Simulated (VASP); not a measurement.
# GaAs (R3m) in VASP: single point with HSE06

Aim: the single point of GaAs with HSE06.

Program: VASP 6.6.1. These are calculated values, not measurements. Logs are shortened: lines on timing, memory, paths and dates and some standing lists are left out, and cuts for length are marked.

## (1) The cell of the first run

It takes space group R3m (No. 160, trigonal). Conventional cell: a = 4.087 Å, b = 4.087 Å, c = 9.735 Å, α = 90.00°, β = 90.00°, γ = 120.00°. Ga (site symmetry 3m) has 4 As at 2.46 to 2.49 Å within 3.2 Å. As (site symmetry 3m) has 4 Ga at 2.46 to 2.49 Å within 3.2 Å.

## (2) Single point, HSE06 (epitaxial 111 strain +2.0%)

POSCAR

```
GaAs
1.0
   -0.0530361955      2.8367106019      2.8367106019
    2.8367106019     -0.0530361955      2.8367106019
    2.8367106019      2.8367106019     -0.0530361955
Ga As
1 1
Direct
   -0.0011604771     -0.0011604771     -0.0011604771
    0.2511604771      0.2511604771      0.2511604771
```

INCAR.step1

```
PREC     = Accurate       # precision mode
ENCUT    = 520            # plane-wave cutoff, eV
EDIFF    = 1E-5           # SCF threshold, eV
ISMEAR   = -1             # smearing method
SIGMA    = 0.02           # smearing width, eV
LREAL    = F              # projectors in reciprocal space
LASPH    = T              # aspherical terms in the spheres
NELM     = 100            # most SCF steps
ALGO     = Normal         # electronic algorithm
ISIF     = 2              # what is computed and relaxed
LWAVE    = T              # write WAVECAR
LCHARG   = F              # write CHGCAR
NBANDS   = 16             # bands
GGA      = PE             # functional
KPAR     = 4
```

INCAR.step2

```
PREC     = Accurate       # precision mode
ENCUT    = 520            # plane-wave cutoff, eV
EDIFF    = 1E-7           # SCF threshold, eV
ISMEAR   = -1             # smearing method
SIGMA    = 0.02           # smearing width, eV
LREAL    = F              # projectors in reciprocal space
LASPH    = T              # aspherical terms in the spheres
NELM     = 100            # most SCF steps
ALGO     = Normal         # electronic algorithm
ISIF     = 2              # what is computed and relaxed
LWAVE    = F              # write WAVECAR
LCHARG   = F              # write CHGCAR
GGA      = PE             # functional
LHFCALC  = T              # exact exchange
HFSCREEN = 0.2079         # screening, 1/A
PRECFOCK = Normal       
NBANDS   = 16             # bands
ISTART   = 1            
KPAR     = 4
```

KPOINTS

```
Automatic mesh
0
Gamma
  6 6 6
```

Potentials or basis: VASP PAW PBE potentials, release 64 (Ga_d, As).

On the command line:

```bash
$ cat potpaw_PBE.64/Ga_d/POTCAR potpaw_PBE.64/As/POTCAR > POTCAR
$ cp INCAR.step1 INCAR
$ mpirun -np 4 vasp_std > vasp.out
$ cp INCAR.step2 INCAR
$ mpirun -np 4 vasp_std > vasp.out
```

OUTCAR:

```text
PREC = Accurate
   ENCUT = 520
   EDIFF = 1E-7
   ISMEAR = -1
   LREAL = F
   LASPH = T
   NELM = 100
   ISIF = 2
   GGA = PE
   LHFCALC = T
   HFSCREEN = 0.2079
   PRECFOCK = Normal
   ISTART = 1

 ion  position               nearest neighbor table
   1  0.999  0.999  0.999-   2 2.46   2 2.49   2 2.49   2 2.49
   2  0.251  0.251  0.251-   1 2.46   1 2.49   1 2.49   1 2.49

  LATTYP: Found a trigonal (rhomboedric) cell.
 ALAT       =     4.0120651685
 COS(alpha) =     0.4812195222

  Lattice vectors:

 A1 = (  -0.0530361955,   2.8367106019,   2.8367106019)
 A2 = (   2.8367106019,  -0.0530361955,   2.8367106019)
 A3 = (   2.8367106019,   2.8367106019,  -0.0530361955)

Analysis of symmetry for initial positions (statically):
=====================================================================
 Subroutine PRICEL returns:
 Original cell was already a primitive cell.

 Routine SETGRP: Setting up the symmetry group for a
 trigonal (rhombohedral) supercell.

 Subroutine GETGRP returns: Found  6 space group operations
 (whereof  6 operations were pure point group operations)
 out of a pool of 12 trial point group operations.

The static configuration has the point symmetry C_3v.

Analysis of symmetry for dynamics (positions and initial velocities):
=====================================================================
 Subroutine PRICEL returns:
 Original cell was already a primitive cell.

 Routine SETGRP: Setting up the symmetry group for a
 trigonal (rhombohedral) supercell.

 Subroutine GETGRP returns: Found  6 space group operations
 (whereof  6 operations were pure point group operations)
 out of a pool of 12 trial point group operations.

The dynamic configuration has the point symmetry C_3v.

 Subroutine INISYM returns: Found  6 space group operations
 (whereof  6 operations are pure point group operations),
 and found     1 'primitive' translations

----------------------------------------------------------------------------------------

                                     Primitive cell

  volume of cell :      46.9338

  direct lattice vectors                    reciprocal lattice vectors
    -0.053036196  2.836710602  2.836710602    -0.171392802  0.174658278  0.174658278
     2.836710602 -0.053036196  2.836710602     0.174658278 -0.171392802  0.174658278
     2.836710602  2.836710602 -0.053036196     0.174658278  0.174658278 -0.171392802

  length of vectors
     4.012065168  4.012065168  4.012065168     0.300643511  0.300643511  0.300643511

  position of ions in fractional coordinates (direct lattice)
     0.998839523  0.998839523  0.998839523
     0.251160477  0.251160477  0.251160477

  ion indices of the primitive-cell ions
   primitive index   ion index
                 1           1
                 2           2

----------------------------------------------------------------------------------------

 KPOINTS: Automatic mesh

Automatic generation of k-mesh.
 Grid dimensions read from file:
 generate k-points for:    6    6    6

 Generating k-lattice:

  Cartesian coordinates                     Fractional coordinates (reciprocal lattice)
    -0.028565467  0.029109713  0.029109713     0.166666667  0.000000000  0.000000000
     0.029109713 -0.028565467  0.029109713     0.000000000  0.166666667  0.000000000
     0.029109713  0.029109713 -0.028565467     0.000000000  0.000000000  0.166666667

  Length of vectors
     0.050107252  0.050107252  0.050107252

  Shift w.r.t. Gamma in fractional coordinates (k-lattice)
     0.000000000  0.000000000  0.000000000

 Subroutine IBZKPT returns following result:
 ===========================================

 Found     32 irreducible k-points:

 Following reciprocal coordinates:
            Coordinates               Weight
  0.000000  0.000000  0.000000      1.000000
  0.166667  0.000000  0.000000      6.000000
  0.333333  0.000000 -0.000000      6.000000
  0.500000 -0.000000 -0.000000      3.000000
  0.166667  0.166667  0.000000      6.000000
  0.333333  0.166667 -0.000000     12.000000
[... 16 lines left out ...]
  0.500000  0.500000  0.166667      6.000000
 -0.333333  0.500000  0.166667     12.000000
 [... further k-points ...]
   k-points           NKPTS =     32   k-points in BZ     NKDIM =    216   number of bands    NBANDS=     16
   number of dos      NEDOS =    301   number of ions     NIONS =      2
   total plane-waves  NPLWV =  27000
   dimension x,y,z NGX =    30 NGY =   30 NGZ =   30
   dimension x,y,z NGXF=    60 NGYF=   60 NGZF=   60
   ions per type =               1   1
   NGX,Y,Z   is equivalent  to a cutoff of  12.43, 12.43, 12.43 a.u.
   NGXF,Y,Z  is equivalent  to a cutoff of  24.86, 24.86, 24.86 a.u.
 SYSTEM =  unknown system
   PREC   = accura    normal or accurate (medium, high low for compatibility)
   ISTART =      1    job   : 0-new  1-cont  2-samecut
   ICHARG =      0    charge: 1-file 2-atom 10-const
   ISPIN  =      1    spin polarized calculation?
   LNONCOLLINEAR =      F non collinear calculations
   LSORBIT =      F    spin-orbit coupling
   LASPH  =      T    aspherical Exc in radial PAW
   ENCUT  =  520.0 eV  38.22 Ry    6.18 a.u.   7.46  7.46  7.46*2*pi/ulx,y,z
   NELM   =    100;   NELMIN=  2; NELMDL=  0     # of ELM steps
   EDIFF  = 0.1E-06   stopping-criterion for ELM
   LREAL  =      F    real-space projection
   EDIFFG = 0.1E-05   stopping-criterion for IOM
   NSW    =      0    number of steps for IOM
   IBRION =     -1    ionic relax: 0-MD 1-quasi-New 2-CG
   NFREE  =      0    steps in history (QN), initial steepest desc. (CG)
   ISIF   =      2    stress and relaxation
   ISYM   =      3    0-nonsym 1-usesym 2-fastsym
   POTIM  = 0.5000    time-step for ionic-motion
   TEBEG  =    0.0;   TEEND  =   0.0 temperature during run
   PSTRESS=    0.0 pullay stress
   NELECT =      18.0000    total number of electrons
   NUPDOWN=      -1.0000    fix difference up-down
   EMIN   =  10.00;   EMAX   =-10.00  energy-range for DOS
   EFERMI =   0.00;   METHOD = LEGACY
   ISMEAR =    -1;   SIGMA  =   0.02  broadening in eV -4-tet -1-fermi 0-gaus
   EFERMI_NEDOS =   21; number of points for ismear=-14 and -15
   IALGO  =     38    algorithm
   IMIX   =      1    mixing-type and parameters
     AMIX     =   0.40;   BMIX     =  1.00
     AMIX_MAG =   1.60;   BMIX_MAG =  1.00
  volume/ion in A,a.u.               =      23.47       158.36
  Fermi-wavevector in a.u.,A,eV,Ry     =   1.189425  2.247688 19.248600  1.414732
  Thomas-Fermi vector in A             =   2.325533
   LORBIT       =      0    0 simple, 1 ext, 2 COOP (PROOUT), +10 PAW based schemes
   GGA     = PE    functional components
   LHFCALC =     T    Hartree Fock is set to
   PRECFOCK=normal    Normal, Fast or Accurate (Low or Medium for compatibility)
   ENCUT4O =  -1.0   cutoff for four orbital integrals eV
   NKREDX  =     1    reduce k-point grid by
   NKREDY  =     1    reduce k-point grid by
   NKREDZ  =     1    reduce k-point grid by
   AEXX    =    0.2500 exact exchange contribution
   HFSCREEN=    0.2079 screening length (either q_TF or 0.3 A-1)
   HFSCREENC=   0.2079 screening length for correlation (either q_TF or 0.3 A-1)
   ENCUTFOCK=  -1.0 apply spherical cutoff to Coloumb kernel
   IVDW    =     0    specifies the selected vdW correction
   LEPSILON=     F    determine dielectric tensor
   LRPA    =     F    only Hartree local field effects (RPA)
 non-spin polarized calculation
  energy-cutoff  :      520.00
  volume of cell :       46.93
 maximum number of plane-waves:      1290
 NGX is ok and might be reduce to    30
  NGX = 24; NGY = 24; NGZ = 24

 number of electron      17.9999994 magnetization

 Free energy of the ion-electron system (eV)
  ---------------------------------------------------
  ext. energy  EPLUGINS =         0.00000000
  ---------------------------------------------------
  free energy    TOTEN  =        -9.83301855 eV

  energy without entropy =       -9.83301855  energy(sigma->0) =       -9.83301855

 E-fermi :   3.7077     XC(G=0):  -7.8341

 val. band max:        3.2804410568   @ k =   0.0000   0.0000   0.0000
 cond. band min:       4.2382252907   @ k =   0.0000   0.0000   0.0000
 fundamental gap:      0.9577842339
 Fermi energy:         3.7077195724

 k-point     1 :       0.0000    0.0000    0.0000
  band No.  band energies     occupation
      1     -14.1628      2.00000
      2     -14.1615      2.00000
      3     -14.1615      2.00000
      4     -14.0897      2.00000
      5     -14.0897      2.00000
      6     -10.5136      2.00000
[... 8 lines left out ...]
     15      14.1537      0.00000
     16      14.1537      0.00000

 k-point     2 :       0.1667    0.0000    0.0000
  band No.  band energies     occupation
      1     -14.1730      2.00000
      2     -14.1579      2.00000
      3     -14.1569      2.00000
      4     -14.0902      2.00000
      5     -14.0896      2.00000
      6     -10.1922      2.00000
[... 8 lines left out ...]
     15      12.9929      0.00000
     16      13.2183      0.00000

 k-point     3 :       0.3333    0.0000   -0.0000
  band No.  band energies     occupation
      1     -14.1946      2.00000
      2     -14.1500      2.00000
      3     -14.1489      2.00000
      4     -14.0899      2.00000
      5     -14.0881      2.00000
      6      -9.3602      2.00000
[... 8 lines left out ...]
     15      13.5055      0.00000
     16      13.9654      0.00000

 k-point     4 :       0.5000   -0.0000   -0.0000
  band No.  band energies     occupation
      1     -14.2051      2.00000
      2     -14.1469      2.00000
      3     -14.1456      2.00000
      4     -14.0891      2.00000
      5     -14.0865      2.00000
      6      -8.7499      2.00000
[... 8 lines left out ...]
     15      15.6640      0.00000
     16      16.0272      0.00000
[... 324 lines left out ...]
 k-point    22 :      -0.1667    0.3333    0.1667
  band No.  band energies     occupation
      1     -14.2124      2.00000
      2     -14.1408      2.00000
      3     -14.1345      2.00000
      4     -14.0975      2.00000
      5     -14.0857      2.00000
      6      -8.6839      2.00000
[... 8 lines left out ...]
     15      15.0792      0.00000
     16      17.0678      0.00000

 k-point    23 :       0.5000    0.5000    0.1667
  band No.  band energies     occupation
      1     -14.2266      2.00000
      2     -14.1320      2.00000
      3     -14.1272      2.00000
      4     -14.1029      2.00000
      5     -14.0822      2.00000
      6      -8.1662      2.00000
[... 8 lines left out ...]
     15      16.5671      0.00000
     16      17.1470      0.00000

 k-point    24 :      -0.3333    0.5000    0.1667
  band No.  band energies     occupation
      1     -14.2259      2.00000
      2     -14.1340      2.00000
      3     -14.1250      2.00000
      4     -14.1016      2.00000
      5     -14.0842      2.00000
      6      -7.9061      2.00000
[... 8 lines left out ...]
     15      16.2872      0.00000
     16      17.4102      0.00000

 [... further k-points ...]

------------------------ aborting loop because EDIFF is reached ----------------------------------------

  FORCE on cell =-STRESS in cart. coord.  units (eV):
  Direction    XX          YY          ZZ          XY          YZ          ZX
  --------------------------------------------------------------------------------------
  -------------------------------------------------------------------------------------
  Total       -0.4948073     -0.4948073     -0.4948073      0.3093345      0.3093345      0.3093345
  in kB      -16.8912199    -16.8912199    -16.8912199     10.5597420     10.5597420     10.5597420
  external PRESSURE =     -16.8912199 kB  Pullay stress =       0.0000000 kB

 VOLUME and BASIS-vectors are now :
 -----------------------------------------------------------------------------
  energy-cutoff  :      520.00
  volume of cell :       46.93
      direct lattice vectors                 reciprocal lattice vectors
    -0.053036196  2.836710602  2.836710602    -0.171392802  0.174658278  0.174658278
     2.836710602 -0.053036196  2.836710602     0.174658278 -0.171392802  0.174658278
     2.836710602  2.836710602 -0.053036196     0.174658278  0.174658278 -0.171392802

 POSITION                                       TOTAL-FORCE (eV/Angst)
 -----------------------------------------------------------------------------------
      5.61386      5.61386      5.61386        -0.001673     -0.001673     -0.001673
      1.41162      1.41162      1.41162         0.001673      0.001673      0.001673
 -----------------------------------------------------------------------------------
    total drift:                                0.000077      0.000076      0.000097

  FREE ENERGIE OF THE ION-ELECTRON SYSTEM (eV)
  ---------------------------------------------------
  free  energy   TOTEN  =        -9.8330185474 eV

  energy  without entropy=       -9.8330185474  energy(sigma->0) =       -9.83301855
```

It took 61 min on 4 MPI ranks of Oxide Virtual Turin-like, shared host; peak memory 0.27 GiB.

Results:

```yaml
Free_energy: -9.8330 eV
Pressure: -1.7 GPa
Band_gap_on_the_k_mesh: 0.96 eV
```

Forces on the atoms (eV/Å):
```
Ga  -0.002 -0.002 -0.002
As   0.002  0.002  0.002
```

Caveat: the cell differs from its parent crystal (epitaxial 111 strain +2.0%); the PAW data sets were made with another functional, which shifts forces and pressure a little. A k mesh can miss the band edges.
